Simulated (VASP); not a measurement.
Here is a VASP 6.6.1 calculation.

File INCAR:

```
  PREC = Accurate
  ENCUT = 520
  EDIFF = 1E-6
  ISMEAR = 0
  SIGMA = 0.1
  LREAL = F
  LASPH = T
  NELM = 100
  ALGO = Normal
  ISIF = 2
  LWAVE = F
  LCHARG = F
  LDIPOL = T
  IDIPOL = 3
  DIPOL = 0.5 0.5 0.349
  GGA = PS
  IBRION = 2
  NSW = 36
  EDIFFG = -0.025
```

File KPOINTS:

```
Automatic mesh
0
Gamma
  9 9 1
```

Contents of POSCAR:

```
Al3N
1.0
    2.8394270062      0.0000000000      0.0000000000
    0.0000000000      2.8394270062      0.0000000000
    0.0000000000      0.0000000000     19.6413451746
Al N
3 1
Selective dynamics
Direct
    0.5000000000      0.5000000000      0.2036520393  F F F
    0.0000000000      0.0000000000      0.3090064780  F F F
    0.5000000000      0.5000000000      0.4145003869  F F F
    0.5000000000      1.0000000000      0.4699759217  F F T
```

Potentials or basis: VASP PAW PBE potentials, release 64 (Al, N).

Launch:

```console
$ cat potpaw_PBE.64/Al/POTCAR potpaw_PBE.64/N/POTCAR > POTCAR
$ mpirun -np 1 vasp_std > vasp.out
```

**Question.** Predict the energy gained by relaxing.

**Answer.** 10.2 meV/atom.

**Question.** Predict the band gap on the k mesh.

**Answer.** Zero (bands 7 and 8 overlap by 1.35 eV).

The path:
| step | energy change (eV) | largest force on free atoms (eV/Å) | pressure (GPa) |
| --- | --- | --- | --- |
| 1 | 0.0000 | 0.9739 | 0.53 |
| 2 | -0.0336 | 0.4363 | 1.22 |
| 3 | -0.0410 | 0.0152 | 1.72 |

Caveat: the PAW data sets were made with another functional, which shifts forces and pressure a little.

Run time: the PBEsol relaxation behind this (4 atoms in its input) took 3.3 min of wall time on one MPI rank of Intel Xeon (Emerald Rapids). The host was shared, so the time is rough.
